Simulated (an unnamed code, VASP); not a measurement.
**One calculation of Ti2As2Se, two programs**

File INCAR:

```
SYSTEM = Ti2As2Se
PREC = Accurate
ENCUT = 520
EDIFF = 1E-7
ISMEAR = 0
SIGMA = 0.2
LREAL = .FALSE.
LASPH = .TRUE.
NELM = 100
ALGO = Normal
ISIF = 2
LWAVE = .FALSE.
LCHARG = .FALSE.
GGA = PE
NBANDS = 51
```

The input KPOINTS:

```
regular mesh
0
G
  6 4 4
  0 0 0
```

POSCAR

```
Ti2As2Se
1.0
    0.0000000000      0.0000000000      3.4606298643
    7.0815642912      0.0000000000      0.0000000000
    0.0000000000      7.0815642912      0.0000000000
Ti As Se
4 4 2
Direct
    0.0000000000      0.1566322384      0.6566322384
    0.0000000000      0.6566322384      0.8433677616
    0.0000000000      0.8433677616      0.3433677616
    0.0000000000      0.3433677616      0.1566322384
    0.5000000000      0.3642037808      0.8642037808
    0.5000000000      0.8642037808      0.6357962192
    0.5000000000      0.1357962192      0.3642037808
    0.5000000000      0.6357962192      0.1357962192
    0.0000000000      0.5000000000      0.5000000000
    1.0000000000      0.0000000000      0.0000000000
```

Input for the unnamed code:

```yaml
crystal:
  lattice:
    - [0.0, 0.0, 3.4606298643]
    - [7.0815642912, 0.0, 0.0]
    - [0.0, 7.0815642912, 0.0]
  atoms:
    - { symbol: Ti, position: [0.0, 0.1566322384, 0.6566322384] }
    - { symbol: Ti, position: [0.0, 0.6566322384, 0.8433677616] }
    - { symbol: Ti, position: [0.0, 0.8433677616, 0.3433677616] }
    - { symbol: Ti, position: [0.0, 0.3433677616, 0.1566322384] }
    - { symbol: As, position: [0.5, 0.3642037808, 0.8642037808] }
    - { symbol: As, position: [0.5, 0.8642037808, 0.6357962192] }
    - { symbol: As, position: [0.5, 0.1357962192, 0.3642037808] }
    - { symbol: As, position: [0.5, 0.6357962192, 0.1357962192] }
    - { symbol: Se, position: [0.0, 0.5, 0.5] }
    - { symbol: Se, position: [1.0, 0.0, 0.0] }
basis:
  ecutwfc: 420
kpoints:
  mp_grid: { grid: [6, 4, 4] }
hamiltonian:
  xc: pbe
scf:
  occupations: { method: gaussian, width: 0.2 }
  lower_state_search: "off"
output:
  forces: true
  stress: true
  eigenvalues: true
```

Alike in both runs: task single point; functional PBE; k mesh 6 × 4 × 4; occupations gaussian, width 0.2 eV; no spin polarisation.

|  | VASP | unnamed code |
| --- | --- | --- |
| version | VASP 6.6.1 | unnamed code |
| potentials or method | VASP PAW PBE potentials, release 64 (Ti_sv, As, Se) | scalar-relativistic, plane waves, PAW |
| plane-wave cutoff (eV) | 520 | 420 |
| valence electrons in the cell | 80 | 140 |

VASP gave:

- gap on the k mesh at the Fermi level (eV): none
- pressure (GPa): 0.2
- traceless stress, the component that is largest in VASP (GPa): -0.44
- rms of the force components (eV/Å): 0.012

Which values does the unnamed code return?

gap on the k mesh at the Fermi level (eV): none; pressure (GPa): 0.0; traceless stress, the component that is largest in VASP (GPa): -0.45; rms of the force components (eV/Å): 0.007.

Atom by atom the forces differ by 0.005 eV/Å (rms over components). A gap of «none» marks a metal or a gap that the smearing closes. With one functional, cell and mesh, what is left measures potentials, basis and numerics. VASP's potentials hold 80 valence electrons a cell and the unnamed code's 140, so a difference there can come from the potentials and not from the codes.

How long it took:

- unnamed code: 23 s of wall time on 1 thread of an Arm Neoverse V1, started by `dft run input.yaml --threads 1 --pin off --max-ram 2560MiB --backend cpu --events-out ev --progress --plain --runs-dir out`.

Each run was timed once on a shared host, so it is rough. A run may also have computed things that aren't shown. The unnamed code was a development build.
